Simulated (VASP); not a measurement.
# AsP in VASP: a series of runs

The runs below take AsP through single point, with PBE+D3(BJ).

Program: VASP 6.6.1. These are calculated values, not measurements. Logs are shortened: lines on timing, memory, paths and dates and some standing lists are left out, and cuts for length are marked.

**1. The cell of the first run**

The cell holds a slab with vacuum, 2 atoms: a = 3.522 Å, b = 3.522 Å, c = 28.000 Å, α = 90.00°, β = 90.00°, γ = 120.00°.

**2. Single point, PBE+D3(BJ)**

File INCAR:

```
SYSTEM = AsP
PREC = Accurate
ENCUT = 400
EDIFF = 1E-6
ISMEAR = 0
SIGMA = 0.02
LREAL = .False.
LASPH = .True.
NELM = 120
ALGO = Normal
ISIF = 2
LWAVE = .False.
LCHARG = .True.
LDIPOL = .True.
IDIPOL = 3
DIPOL = 0.5 0.5 0.500
GGA = PE
IVDW = 12
LELF = .True.
LVHAR = .True.
LVACPOTAV = .True.
NBANDS = 12
GGA_COMPAT = .False.
NELMDL = -8
```

File KPOINTS:

```
Automatic mesh
0
Gamma
  9 9 1
  0 0 0
```

File POSCAR:

```
AsP
1.0
    3.5220000000      0.0000000000      0.0000000000
   -1.7610000000      3.0501414721      0.0000000000
    0.0000000000      0.0000000000     28.0000000000
P As
1 1
Direct
    0.3333333333      0.6666666667      0.5101250000
    0.6666666667      0.3333333333      0.4898750000
```

Potentials or basis: VASP PAW PBE potentials, release 64 (P, As).

Launch:

```console
cat potpaw_PBE.64/P/POTCAR potpaw_PBE.64/As/POTCAR > POTCAR
mpirun -np 1 vasp_std > vasp.out
```

OUTCAR:

```text
SYSTEM = AsP
   PREC = Accurate
   ENCUT = 400
   EDIFF = 1E-6
   ISMEAR = 0
   LREAL = .False.
   LASPH = .True.
   NELM = 120
   ISIF = 2
   GGA = PE
   IVDW = 12
   NELMDL = -8
 IVDW          = 12

 ion  position               nearest neighbor table
   1  0.333  0.667  0.510-   2 2.11   2 2.11   2 2.11
   2  0.667  0.333  0.490-   1 2.11   1 2.11   1 2.11

  LATTYP: Found a hexagonal cell.
 ALAT       =     3.5220000000
 C/A-ratio  =     7.9500283930

  Lattice vectors:

 A1 = (   3.5220000000,   0.0000000000,   0.0000000000)
 A2 = (  -1.7610000000,   3.0501414721,   0.0000000000)
 A3 = (   0.0000000000,   0.0000000000,  28.0000000000)

Analysis of symmetry for initial positions (statically):
=====================================================================
 Subroutine PRICEL returns:
 Original cell was already a primitive cell.

 Routine SETGRP: Setting up the symmetry group for a
 hexagonal supercell.

 Subroutine GETGRP returns: Found  6 space group operations
 (whereof  6 operations were pure point group operations)
 out of a pool of 24 trial point group operations.

The static configuration has the point symmetry C_3v.

Analysis of symmetry for dynamics (positions and initial velocities):
=====================================================================
 Subroutine PRICEL returns:
 Original cell was already a primitive cell.

 Routine SETGRP: Setting up the symmetry group for a
 hexagonal supercell.

 Subroutine GETGRP returns: Found  6 space group operations
 (whereof  6 operations were pure point group operations)
 out of a pool of 24 trial point group operations.

The dynamic configuration has the point symmetry C_3v.

 Subroutine INISYM returns: Found  6 space group operations
 (whereof  6 operations are pure point group operations),
 and found     1 'primitive' translations

----------------------------------------------------------------------------------------

                                     Primitive cell

  volume of cell :     300.7928

  direct lattice vectors                    reciprocal lattice vectors
     3.522000000  0.000000000  0.000000000     0.283929585  0.163926823  0.000000000
    -1.761000000  3.050141472  0.000000000     0.000000000  0.327853645  0.000000000
     0.000000000  0.000000000 28.000000000     0.000000000  0.000000000  0.035714286

  length of vectors
     3.522000000  3.522000000 28.000000000     0.327853645  0.327853645  0.035714286

  position of ions in fractional coordinates (direct lattice)
     0.333333333  0.666666667  0.510125000
[... 80 lines left out ...]
   ISMEAR =     0;   SIGMA  =   0.02  broadening in eV -4-tet -1-fermi 0-gaus
   EFERMI_NEDOS =   21; number of points for ismear=-14 and -15
   IALGO  =     38    algorithm
   IMIX   =      4    mixing-type and parameters
     AMIX     =   0.40;   BMIX     =  1.00
     AMIX_MAG =   1.60;   BMIX_MAG =  1.00
  volume/ion in A,a.u.               =     150.40      1014.92
  Fermi-wavevector in a.u.,A,eV,Ry     =   0.526404  0.994759  3.770188  0.277101
  Thomas-Fermi vector in A             =   1.547082
   LORBIT       =      0    0 simple, 1 ext, 2 COOP (PROOUT), +10 PAW based schemes
   GGA     = PE    functional components
   LHFCALC =     F    Hartree Fock is set to
   AEXX    =    0.0000 exact exchange contribution
   IVDW    =    12    specifies the selected vdW correction
   LEPSILON=     F    determine dielectric tensor
   LRPA    =     F    only Hartree local field effects (RPA)
 non-spin polarized calculation
 Gauss-broadening in eV      SIGMA  =   0.02
  energy-cutoff  :      400.00
  volume of cell :      300.79
 maximum number of plane-waves:      5486
 NGX is ok and might be reduce to    24
   NGX = 11   NGY = 11   NGZ = 91

 number of electron      10.0000000 magnetization

 number of electron       9.9999999 magnetization

 dipolmoment           0.000000      0.000000      0.013042 electrons x Angstroem

 Free energy of the ion-electron system (eV)
  ---------------------------------------------------
  ext. energy  EPLUGINS =         0.00000000
  ---------------------------------------------------
  free energy    TOTEN  =        -7.45100843 eV

  energy without entropy =       -7.44865275  energy(sigma->0) =       -7.44983059

 E-fermi :  -2.7381     XC(G=0):  -1.6744

 val. band max:       -2.7704189022   @ k =   0.3333   0.0000   0.0000
 cond. band min:      -2.7323367951   @ k =   0.2222   0.1111   0.0000
 fundamental gap:      0.0380821071
 Fermi energy:        -2.7380628916

 k-point     1 :       0.0000    0.0000    0.0000
  band No.  band energies     occupation
      1     -19.5265      2.00000
      2      -9.1259      2.00000
      3      -7.0258      2.00000
      4      -7.0258      2.00000
      5      -3.7257      2.00000
      6      -1.8906      0.00000
      7      -1.4690      0.00000
      8      -1.4690      0.00000
      9       0.9980      0.00000
     10       1.3252      0.00000
     11       1.6162      0.00000
     12       1.8082      0.00000
[... 151 lines left out ...]
 k-point    12 :       0.3333    0.3333    0.0000
  band No.  band energies     occupation
      1     -15.8241      2.00000
      2     -15.2968      2.00000
      3     -10.9549      2.00000
      4      -5.3027      2.00000
      5      -5.1413      2.00000
      6       0.1647      0.00000
      7       1.7739      0.00000
      8       2.4779      0.00000
      9       2.7949      0.00000
     10       3.8785      0.00000
     11       4.0548      0.00000
     12       5.6118      0.00000

------------------------ aborting loop because EDIFF is reached ----------------------------------------

 Edisp (eV)   -0.41284

 E8    (eV) :    -0.1788

  FORCE on cell =-STRESS in cart. coord.  units (eV):
  Direction    XX          YY          ZZ          XY          YZ          ZX
  --------------------------------------------------------------------------------------
  -------------------------------------------------------------------------------------
  Total      10.25691    10.25691     2.16983     0.00000    -0.00000     0.00000
  in kB      54.63357    54.63357    11.55762     0.00000    -0.00000     0.00000
  external pressure =       40.27 kB  Pullay stress =        0.00 kB

 VOLUME and BASIS-vectors are now :
 -----------------------------------------------------------------------------
  energy-cutoff  :      400.00
  volume of cell :      300.79
      direct lattice vectors                 reciprocal lattice vectors
     3.522000000  0.000000000  0.000000000     0.283929585  0.163926823  0.000000000
    -1.761000000  3.050141472  0.000000000     0.000000000  0.327853645  0.000000000
     0.000000000  0.000000000 28.000000000     0.000000000  0.000000000  0.035714286

 POSITION                                       TOTAL-FORCE (eV/Angst)
 -----------------------------------------------------------------------------------
     -0.00000      2.03343     14.28350         0.000000     -0.000000      3.838768
      1.76100      1.01671     13.71650        -0.000000      0.000000     -3.838768
 -----------------------------------------------------------------------------------
    total drift:                                0.000000     -0.000000     -0.000208

  FREE ENERGIE OF THE ION-ELECTRON SYSTEM (eV)
  ---------------------------------------------------
  free  energy   TOTEN  =        -7.8638507306 eV

  energy  without entropy=       -7.8614950434  energy(sigma->0) =       -7.86267289

 vacuum level on the upper side and lower side of the slab         1.487         1.267
```

OSZICAR:

```text
N       E                     dE             d eps       ncg     rms          rms(c)
DAV:   1     0.674522314584E+02    0.67452E+02   -0.25597E+03   288   0.436E+02
DAV:   2    -0.155213993633E+01   -0.69004E+02   -0.62888E+02   480   0.881E+01
DAV:   3    -0.753809154584E+01   -0.59860E+01   -0.59167E+01   396   0.360E+01
[... 18 lines left out ...]
DAV:  22    -0.745100057199E+01   -0.44988E-05   -0.10902E-07   416   0.910E-04    0.383E-04
DAV:  23    -0.745100579191E+01   -0.52199E-05   -0.12478E-07   360   0.922E-04    0.174E-04
DAV:  24    -0.745100720394E+01   -0.14120E-05   -0.28487E-08   388   0.419E-04    0.103E-04
DAV:  25    -0.745100839567E+01   -0.11917E-05   -0.15324E-08   352   0.345E-04    0.187E-04
DAV:  26    -0.745100843278E+01   -0.37117E-07   -0.70153E-10   340   0.105E-04
   1 F= -.78638507E+01 E0= -.78626729E+01  d E =-.235569E-02
```

Wall time 59 s (1 thread of Intel Xeon Platinum 8488C (Sapphire Rapids), shared host); peak memory 0.32 GiB.

Results:

| Property | Result |
| --- | --- |
| Free energy | -7.8639 eV |
| Largest force | 3.839 eV/Å |
| Band gap on the k mesh | zero (bands 5 and 6 overlap by 1.55 eV) |
| Dispersion energy per atom | -0.206 eV |

Forces on the atoms (eV/Å):
```
P    0.000  0.000  3.839
As   0.000  0.000 -3.839
```

Levels at points of the mesh, in eV from the Fermi level:
```csv
k point,band 3,band 4,band 5,band 6,band 7,band 8
"(0.00, 0.00, 0.00)",-4.29,-4.29,-0.99,0.85,1.27,1.27
```

**3. Single point, PBE+D3(BJ)**

File INCAR:

```
SYSTEM = AsP
  ALGO = Normal
  DIPOL = 0.5 0.5 0.500
  EDIFF = 1E-6
  ENCUT = 400
  GGA = PE
  GGA_COMPAT = .FALSE.
  IDIPOL = 3
  ISIF = 2
  ISMEAR = 0
  IVDW = 12
  LASPH = .TRUE.
  LCHARG = .TRUE.
  LDIPOL = .TRUE.
  LELF = .TRUE.
  LREAL = .FALSE.
  LVACPOTAV = .TRUE.
  LVHAR = .TRUE.
  LWAVE = .FALSE.
  NBANDS = 12
  NELM = 120
  NELMDL = -8
  PREC = Accurate
  SIGMA = 0.02
```

File KPOINTS:

```
k-points
0
G
  9 9 1
  0 0 0
```

File POSCAR:

```
AsP
1.0
    3.5220000000      0.0000000000      0.0000000000
   -1.7610000000      3.0501414721      0.0000000000
    0.0000000000      0.0000000000     28.0000000000
P As
1 1
Direct
    0.3333333333      0.6666666667      0.5202678571
    0.6666666667      0.3333333333      0.4797321429
```

Potentials or basis: VASP PAW PBE potentials, release 64 (P, As).

Launch:

```console
cat potpaw_PBE.64/P/POTCAR potpaw_PBE.64/As/POTCAR > POTCAR
mpirun -np 1 vasp_std > vasp.out
```

OUTCAR:

```text
SYSTEM = AsP
   EDIFF = 1E-6
   ENCUT = 400
   GGA = PE
   ISIF = 2
   ISMEAR = 0
   IVDW = 12
   LASPH = .TRUE.
   LREAL = .FALSE.
   NELM = 120
   NELMDL = -8
   PREC = Accurate
 IVDW          = 12

 ion  position               nearest neighbor table
   1  0.333  0.667  0.520-   2 2.33   2 2.33   2 2.33
   2  0.667  0.333  0.480-   1 2.33   1 2.33   1 2.33

  LATTYP: Found a hexagonal cell.
 ALAT       =     3.5220000000
 C/A-ratio  =     7.9500283930

  Lattice vectors:

 A1 = (   3.5220000000,   0.0000000000,   0.0000000000)
 A2 = (  -1.7610000000,   3.0501414721,   0.0000000000)
 A3 = (   0.0000000000,   0.0000000000,  28.0000000000)

Analysis of symmetry for initial positions (statically):
=====================================================================
 Subroutine PRICEL returns:
 Original cell was already a primitive cell.

 Routine SETGRP: Setting up the symmetry group for a
 hexagonal supercell.

 Subroutine GETGRP returns: Found  6 space group operations
 (whereof  6 operations were pure point group operations)
 out of a pool of 24 trial point group operations.

The static configuration has the point symmetry C_3v.

[... 164 lines left out ...]
      6      -2.9023      0.00000
      7      -1.2679      0.00000
      8      -1.2679      0.00000
      9       0.7344      0.00000
     10       1.2651      0.00000
     11       1.5205      0.00000
     12       1.8720      0.00000
[... 151 lines left out ...]
 k-point    12 :       0.3333    0.3333    0.0000
  band No.  band energies     occupation
      1     -15.0565      2.00000
      2     -14.4868      2.00000
      3      -9.8230      2.00000
      4      -6.1839      2.00000
      5      -6.1616      2.00000
      6      -1.7827      0.00000
      7       1.0782      0.00000
      8       1.1226      0.00000
      9       3.3706      0.00000
     10       3.6403      0.00000
     11       4.1659      0.00000
     12       4.9732      0.00000

------------------------ aborting loop because EDIFF is reached ----------------------------------------

 Edisp (eV)   -0.40304

 E8    (eV) :    -0.1744

  FORCE on cell =-STRESS in cart. coord.  units (eV):
  Direction    XX          YY          ZZ          XY          YZ          ZX
  --------------------------------------------------------------------------------------
  -------------------------------------------------------------------------------------
  Total       0.00359     0.00359     2.66739     0.00000    -0.00000     0.00000
  in kB       0.01913     0.01913    14.20791     0.00000    -0.00000     0.00000
  external pressure =        4.75 kB  Pullay stress =        0.00 kB

 VOLUME and BASIS-vectors are now :
 -----------------------------------------------------------------------------
  energy-cutoff  :      400.00
  volume of cell :      300.79
      direct lattice vectors                 reciprocal lattice vectors
     3.522000000  0.000000000  0.000000000     0.283929585  0.163926823  0.000000000
    -1.761000000  3.050141472  0.000000000     0.000000000  0.327853645  0.000000000
     0.000000000  0.000000000 28.000000000     0.000000000  0.000000000  0.035714286

 POSITION                                       TOTAL-FORCE (eV/Angst)
 -----------------------------------------------------------------------------------
     -0.00000      2.03343     14.56750        -0.000000     -0.000000      2.354980
      1.76100      1.01671     13.43250         0.000000      0.000000     -2.354980
 -----------------------------------------------------------------------------------
    total drift:                                0.000000     -0.000000     -0.000216

  FREE ENERGIE OF THE ION-ELECTRON SYSTEM (eV)
  ---------------------------------------------------
  free  energy   TOTEN  =       -10.1255009514 eV

  energy  without entropy=      -10.1255009514  energy(sigma->0) =      -10.12550095

 vacuum level on the upper side and lower side of the slab         1.688         1.255
```

OSZICAR:

```text
N       E                     dE             d eps       ncg     rms          rms(c)
DAV:   1     0.600997026189E+02    0.60100E+02   -0.25191E+03   288   0.436E+02
DAV:   2    -0.406122326527E+01   -0.64161E+02   -0.56852E+02   480   0.852E+01
DAV:   3    -0.975629340893E+01   -0.56951E+01   -0.56816E+01   384   0.349E+01
[... 14 lines left out ...]
DAV:  18    -0.972245251409E+01   -0.63273E-05   -0.24961E-07   376   0.166E-03    0.594E-04
DAV:  19    -0.972245974801E+01   -0.72339E-05   -0.70857E-07   336   0.192E-03    0.492E-04
DAV:  20    -0.972246194995E+01   -0.22019E-05   -0.55267E-08   344   0.570E-04    0.194E-04
DAV:  21    -0.972246347968E+01   -0.15297E-05   -0.20928E-08   300   0.374E-04    0.960E-05
DAV:  22    -0.972246438028E+01   -0.90060E-06   -0.20733E-08   300   0.287E-04
   1 F= -.10125501E+02 E0= -.10125501E+02  d E =-.547418E-14
```

stdout:

```text
POSCAR found type information on POSCAR P As
 POSCAR found :  2 types and       2 ions
 scaLAPACK will be used
 LDA part: xc-table for (Slater+PW92), standard interpolation
 POSCAR, INCAR and KPOINTS ok, starting setup
 FFT: planning ... GRIDC
 FFT: planning ... GRID_SOFT
 FFT: planning ... GRID
 WAVECAR not read
 entering main loop
 -----------------------------------------------------------------------------
|                                                                             |
|           W    W    AA    RRRRR   N    N  II  N    N   GGGG   !!!           |
|           W    W   A  A   R    R  NN   N  II  NN   N  G    G  !!!           |
|           W    W  A    A  R    R  N N  N  II  N N  N  G       !!!           |
|           W WW W  AAAAAA  RRRRR   N  N N  II  N  N N  G  GGG   !            |
|           WW  WW  A    A  R   R   N   NN  II  N   NN  G    G                |
|           W    W  A    A  R    R  N    N  II  N    N   GGGG   !!!           |
|                                                                             |
|     Did not find any points to average over, which means that no vacuum     |
|     field-free region was found. Please increase the size of  your cell     |
|     in the dimension of the dipole correction to obtain accurate            |
|     workfunction values.                                                    |
|                                                                             |
 -----------------------------------------------------------------------------
```

Wall time 64 s (1 thread of Intel Xeon Platinum 8488C (Sapphire Rapids), shared host); peak memory 0.32 GiB.

What came out:

* Free energy: -10.1255 eV
* Largest force: 2.355 eV/Å
* Band gap on the k mesh: 1.10 eV (least direct gap 1.35 eV)
* Dispersion energy per atom: -0.202 eV

Forces in eV/Å, atoms in the order of the input:
```
P    0.000  0.000  2.355
As   0.000  0.000 -2.355
```

Levels at points of the mesh, in eV from the valence-band top:
| k point | band 2 | band 3 | band 4 | band 5 | band 6 | band 7 | band 8 | band 9 |
| --- | --- | --- | --- | --- | --- | --- | --- | --- |
| (0.00, 0.00, 0.00) | -6.47 | -1.42 | -1.42 | -0.11 | 1.24 | 2.88 | 2.88 | 4.88 |

The gap in the log of VASP goes by the Fermi energy; the results here count the filled bands.